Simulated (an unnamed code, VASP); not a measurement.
## AgCl: VASP beside the unnamed code

```
Ag Cl
1.0
     3.96481    0.00000    0.19717
     0.00000    3.96859    0.00000
    -0.27466    0.00000    5.60392
Ag Cl
2 2
Direct
  0.25034 0.25000 0.25038
  0.74966 0.75000 0.74962
  0.74994 0.75000 0.24971
  0.25006 0.25000 0.75029
```

Alike in both runs: task single point; functional PBE; k mesh 6 × 6 × 4; no spin polarisation.

```csv
,VASP,unnamed code
version,VASP 6.6.1,unnamed code
potentials or method,"VASP PAW PBE potentials, release 64 (Ag, Cl)","plane waves, PAW"
plane-wave cutoff (eV),520,420
occupations,"gaussian, width 0.01 eV",fixed
valence electrons in the cell,36,52
```

VASP gave:

```
gap on the k mesh at the Fermi level (eV) : 0.92
pressure (GPa)                            : -0.1
```

Problem. What did the unnamed code give for the same quantities?

Solution. gap on the k mesh at the Fermi level (eV): 0.92; pressure (GPa): 0.0.

VASP's potentials hold 36 valence electrons a cell and the unnamed code's 52, so a difference there can come from the potentials and not from the codes.

Run times:

- unnamed code: 3.2 s of wall time on 2 threads of an Arm Neoverse V2, started by `dft run input.yaml --threads 2 --pin off --max-ram 2764MiB --backend cpu --events-out ev --progress --plain --runs-dir out`.

Each time is that of a single run on a host shared with other jobs, which can slow it. A time includes anything else that the run computed. The unnamed code was a development build.
